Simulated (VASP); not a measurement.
# HgC2S2N2 (C2/m) in VASP: relaxation of cell and atoms with PBE+D3(BJ)

Aim: the relaxation of cell and atoms of HgC2S2N2 with PBE+D3(BJ).

Everything below comes from runs of VASP 6.6.1. Logs are shortened: lines on timing, memory, paths and dates and some standing lists are left out, and cuts for length are marked.

## 1. The cell of the first run

The structure is monoclinic, space group C2/m (No. 12). Conventional cell: a = 10.878 Å, b = 4.042 Å, c = 6.435 Å, α = 90.00°, β = 95.28°, γ = 90.00°. Within 3.1 Å of Hg (site symmetry 2/m) lie 2 S at 2.38 Å and 4 N at 2.81 Å and 2 C at 3.06 Å. C (site symmetry m) has 1 N at 1.18 Å and 1 S at 1.62 Å within 1.7 Å. Within 2.2 Å of S (site symmetry m) lie 1 C at 1.62 Å. Within 1.6 Å of N (site symmetry m) lie 1 C at 1.18 Å.

## 2. Relaxation of cell and atoms, PBE+D3(BJ)

The input, INCAR:

```
ALGO     = Normal         # electronic algorithm
EDIFF    = 1E-6           # SCF threshold, eV
EDIFFG   = -0.05          # ionic threshold
ENCUT    = 600            # plane-wave cutoff, eV
GGA      = PE             # functional
IBRION   = 2              # ionic algorithm
ISIF     = 3              # what is computed and relaxed
ISMEAR   = 0              # smearing method
IVDW     = 12             # dispersion correction
LASPH    = True           # aspherical terms in the spheres
LCHARG   = False          # write CHGCAR
LREAL    = False          # projectors in reciprocal space
LWAVE    = False          # write WAVECAR
NELM     = 100            # most SCF steps
NSW      = 90             # ionic steps
PREC     = Accurate       # precision mode
SIGMA    = 0.1            # smearing width, eV
```

The input, KPOINTS:

```
k-points
0
Gamma
  6 6 4
```

The input, POSCAR:

```
HgC2S2N2
1.0
    5.4390000000     -2.0210000000      0.0000000000
    5.4390000000      2.0210000000      0.0000000000
   -0.5921680587      0.0000000000      6.4076955288
Hg C S N
1 2 2 2
Direct
    0.0000000000      0.0000000000      0.0000000000
    0.2597000000      0.2597000000      0.2261000000
    0.7403000000      0.7403000000      0.7739000000
    0.1269000000      0.1269000000      0.3222000000
    0.8731000000      0.8731000000      0.6778000000
    0.3580000000      0.3580000000      0.1638000000
    0.6420000000      0.6420000000      0.8362000000
```

Potentials or basis: VASP PAW PBE potentials, release 64 (Hg, C, S, N).

Command:

```console
cat potpaw_PBE.64/Hg/POTCAR potpaw_PBE.64/C/POTCAR potpaw_PBE.64/S/POTCAR potpaw_PBE.64/N/POTCAR > POTCAR
mpirun -np 1 vasp_std > vasp.out
```

OUTCAR:

```text
EDIFF = 1E-6
   EDIFFG = -0.05
   ENCUT = 600
   GGA = PE
   IBRION = 2
   ISIF = 3
   ISMEAR = 0
   IVDW = 12
   LASPH = True
   LREAL = False
   NELM = 100
   NSW = 90
   PREC = Accurate
 IVDW          = 12

 ion  position               nearest neighbor table
   1  0.000  0.000  0.000-   4 2.38   5 2.38   7 2.81   7 2.81   6 2.81   6 2.81
   2  0.260  0.260  0.226-   6 1.18   4 1.62
   3  0.740  0.740  0.774-   7 1.18   5 1.62
   4  0.127  0.127  0.322-   2 1.62   1 2.38
   5  0.873  0.873  0.678-   3 1.62   1 2.38
   6  0.358  0.358  0.164-   2 1.18   1 2.81   1 2.81
   7  0.642  0.642  0.836-   3 1.18   1 2.81   1 2.81

  LATTYP: Found a base centered monoclinic cell.
 ALAT       =    10.8780000000
 B/A-ratio  =     0.3715756573
 C/A-ratio  =     0.5915609487
 COS(beta)  =    -0.0920230083

  Lattice vectors:

 A1 = (   5.4390000000,  -2.0210000000,   0.0000000000)
 A2 = (   5.4390000000,   2.0210000000,   0.0000000000)
 A3 = (  -0.5921680587,   0.0000000000,   6.4076955288)

Analysis of symmetry for initial positions (statically):
=====================================================================
 Subroutine PRICEL returns:
 Original cell was already a primitive cell.

 Routine SETGRP: Setting up the symmetry group for a
 base centered monoclinic supercell.

 Subroutine GETGRP returns: Found  4 space group operations
 (whereof  4 operations were pure point group operations)
 out of a pool of  4 trial point group operations.

The static configuration has the point symmetry C_2h.

Analysis of symmetry for dynamics (positions and initial velocities):
=====================================================================
 Subroutine PRICEL returns:
 Original cell was already a primitive cell.

 Routine SETGRP: Setting up the symmetry group for a
 base centered monoclinic supercell.

 Subroutine GETGRP returns: Found  4 space group operations
 (whereof  4 operations were pure point group operations)
 out of a pool of  4 trial point group operations.

The dynamic configuration has the point symmetry C_2h.

 Subroutine INISYM returns: Found  4 space group operations
 (whereof  4 operations are pure point group operations),
 and found     1 'primitive' translations

----------------------------------------------------------------------------------------

                                     Primitive cell

  volume of cell :     140.8696

  direct lattice vectors                    reciprocal lattice vectors
     5.439000000 -2.021000000  0.000000000     0.091928663 -0.247402276  0.008495600
     5.439000000  2.021000000  0.000000000     0.091928663  0.247402276  0.008495600
    -0.592168059  0.000000000  6.407695529     0.000000000  0.000000000  0.156062347

  length of vectors
     5.802341079  5.802341079  6.435000000     0.264066167  0.264066167  0.156062347
[... 92 lines left out ...]
   LREAL  =      F    real-space projection
   EDIFFG = -.5E-01   stopping-criterion for IOM
   NSW    =     90    number of steps for IOM
   IBRION =      2    ionic relax: 0-MD 1-quasi-New 2-CG
   NFREE  =      1    steps in history (QN), initial steepest desc. (CG)
   ISIF   =      3    stress and relaxation
   ISYM   =      2    0-nonsym 1-usesym 2-fastsym
   POTIM  = 0.5000    time-step for ionic-motion
   TEBEG  =    0.0;   TEEND  =   0.0 temperature during run
   PSTRESS=    0.0 pullay stress
   NELECT =      42.0000    total number of electrons
   NUPDOWN=      -1.0000    fix difference up-down
   EMIN   =  10.00;   EMAX   =-10.00  energy-range for DOS
   EFERMI =   0.00;   METHOD = LEGACY
   ISMEAR =     0;   SIGMA  =   0.10  broadening in eV -4-tet -1-fermi 0-gaus
   EFERMI_NEDOS =   21; number of points for ismear=-14 and -15
   IALGO  =     38    algorithm
   IMIX   =      4    mixing-type and parameters
     AMIX     =   0.40;   BMIX     =  1.00
     AMIX_MAG =   1.60;   BMIX_MAG =  1.00
  volume/ion in A,a.u.               =      20.12       135.80
  Fermi-wavevector in a.u.,A,eV,Ry     =   1.093668  2.066733 16.274061  1.196110
  Thomas-Fermi vector in A             =   2.229958
   LORBIT       =      0    0 simple, 1 ext, 2 COOP (PROOUT), +10 PAW based schemes
   GGA     = PE    functional components
   LHFCALC =     F    Hartree Fock is set to
   AEXX    =    0.0000 exact exchange contribution
   IVDW    =    12    specifies the selected vdW correction
   LEPSILON=     F    determine dielectric tensor
   LRPA    =     F    only Hartree local field effects (RPA)
 conjugate gradient relaxation of ions
 non-spin polarized calculation
 Gauss-broadening in eV      SIGMA  =   0.10
  energy-cutoff  :      600.00
  volume of cell :      140.87
 maximum number of plane-waves:      4724
 NGX is ok and might be reduce to    48
   NGX = 23   NGY = 23   NGZ = 25

--------------------------------------- Ionic step        1  -------------------------------------------

 number of electron      42.0000000 magnetization

 Free energy of the ion-electron system (eV)
  ---------------------------------------------------
  ext. energy  EPLUGINS =         0.00000000
  ---------------------------------------------------
  free energy    TOTEN  =       -41.29500003 eV

  energy without entropy =      -41.29500003  energy(sigma->0) =      -41.29500003

------------------------ aborting loop because EDIFF is reached ----------------------------------------

 Edisp (eV)   -1.16651

 E8    (eV) :    -0.4037
[... 120 lines left out ...]
  FREE ENERGIE OF THE ION-ELECTRON SYSTEM (eV)
  ---------------------------------------------------
  free  energy   TOTEN  =       -42.4975019667 eV

  energy  without entropy=      -42.4975019666  energy(sigma->0) =      -42.49750197

[... ionic steps 4 to 20 ...]

--------------------------------------- Ionic step       21  -------------------------------------------

 number of electron      42.0000001 magnetization

------------------------ aborting loop because EDIFF is reached ----------------------------------------
[... 85 lines left out ...]
--------------------------------------- Ionic step       23  -------------------------------------------

 number of electron      42.0000001 magnetization

 Free energy of the ion-electron system (eV)
  ---------------------------------------------------
  ext. energy  EPLUGINS =         0.00000000
  ---------------------------------------------------
  free energy    TOTEN  =       -41.31921020 eV

  energy without entropy =      -41.31921020  energy(sigma->0) =      -41.31921020

 E-fermi :   0.7515     XC(G=0):  -8.4283

 val. band max:        0.3168841993   @ k =   0.5000   0.5000  -0.0000
 cond. band min:       2.4494743095   @ k =   0.0000   0.0000   0.0000
 fundamental gap:      2.1325901102
 Fermi energy:         0.7514663692

 k-point     1 :       0.0000    0.0000    0.0000
  band No.  band energies     occupation
      1     -17.0169      2.00000
      2     -16.8032      2.00000
      3     -13.6675      2.00000
      4     -13.4442      2.00000
      5      -7.4459      2.00000
      6      -6.1585      2.00000
[... 661 lines left out ...]
     24       4.9589      0.00000
     25       5.3542      0.00000

 [... further k-points ...]

------------------------ aborting loop because EDIFF is reached ----------------------------------------

 Edisp (eV)   -1.20075

 E8    (eV) :    -0.4171
[... 30 lines left out ...]
  FREE ENERGIE OF THE ION-ELECTRON SYSTEM (eV)
  ---------------------------------------------------
  free  energy   TOTEN  =       -42.5199591751 eV

  energy  without entropy=      -42.5199591751  energy(sigma->0) =      -42.51995918

 reached required accuracy - stopping structural energy minimisation
```

Wall time 74 min (1 thread of Intel Xeon 8259CL, shared host); peak memory 0.54 GiB.

What came out:

```
Free energy                           : -42.5200 eV
Relaxed volume                        : 19.66 Å³/atom
Relaxed cell                          : a = 5.797 Å, b = 5.797 Å, c = 6.421 Å, α = 93.63°, β = 93.63°, γ = 39.73°
Space group after relaxing (to 0.1 Å) : C2/m (No. 12)
Energy gained by relaxing             : 8.3 meV/atom
Ionic steps                           : 23
Pressure after relaxing               : 0.1 GPa
Largest force after relaxing          : 0.049 eV/Å
Band gap on the k mesh                : 2.13 eV (least direct gap 2.22 eV)
Dispersion energy per atom            : -0.172 eV
```

Forces on the atoms (eV/Å):
```
Hg   0.000  0.000  0.000
C    0.012  0.000 -0.034
C   -0.012  0.000  0.034
S    0.013  0.000  0.047
S   -0.013  0.000 -0.047
N    0.000  0.000 -0.004
N    0.000  0.000  0.004
```

Stress tensor (GPa, compression positive):
```
-0.02  0.00  0.01
 0.00  0.13  0.00
 0.01  0.00  0.10
```

The path:
| step | energy change (eV) | largest force (eV/Å) | pressure (GPa) | volume (Å³) |
| --- | --- | --- | --- | --- |
| 1 | 0.0000 | 1.0072 | 2.12 | 140.87 |
| 2 | 0.2520 | 2.6999 | -5.61 | 146.33 |
| 3 | -0.0360 | 0.3929 | -0.17 | 142.22 |
| 4 | -0.0361 | 0.3970 | -0.08 | 142.16 |
| 5 | 0.0576 | 3.7525 | 1.79 | 142.84 |
| 6 | -0.0400 | 0.2564 | 0.20 | 142.28 |
| 7 | -0.0478 | 0.1153 | -0.44 | 142.90 |
| 8 | -0.0478 | 0.0860 | -0.39 | 142.85 |
| 9 | -0.0487 | 0.4121 | 0.03 | 142.27 |
| 10 | -0.0488 | 0.3054 | -0.08 | 142.43 |
| 11 | -0.0493 | 0.2913 | -0.08 | 142.31 |
| 12 | -0.0507 | 0.2493 | -0.07 | 141.94 |
| 13 | -0.0526 | 0.1666 | -0.05 | 141.21 |
| 14 | -0.0534 | 0.3504 | 0.02 | 139.75 |
| 15 | -0.0536 | 0.2657 | 0.01 | 140.19 |
| 16 | -0.0555 | 0.1821 | -0.07 | 139.73 |
| 17 | -0.0570 | 0.0738 | -0.20 | 138.71 |
| 18 | -0.0570 | 0.0715 | -0.19 | 138.75 |
| 19 | -0.0573 | 0.0665 | -0.17 | 138.62 |
| 20 | -0.0580 | 0.0785 | -0.12 | 138.24 |
| 21 | -0.0582 | 0.1623 | 0.00 | 137.46 |
| 22 | -0.0583 | 0.1291 | -0.04 | 137.74 |
| 23 | -0.0584 | 0.0488 | 0.07 | 137.61 |

Final structure:
```
Hg C S N
1.0
     5.45148   -1.96992    0.06830
     5.45148    1.96992    0.06830
    -0.51298    0.00000    6.40072
Hg C S N
1 2 2 2
Direct
  0.00000 0.00000 0.00000
  0.26212 0.26212 0.22603
  0.73788 0.73788 0.77397
  0.12728 0.12728 0.32747
  0.87272 0.87272 0.67253
  0.36034 0.36034 0.15915
  0.63966 0.63966 0.84085
```

Caveat: spin-orbit coupling is left out, which moves the levels of the heavy elements; the relaxation stopped at a loose force limit of 0.05 eV/Å, so its end isn't a converged minimum. As with any semilocal functional, this PBE gap is likely too small.
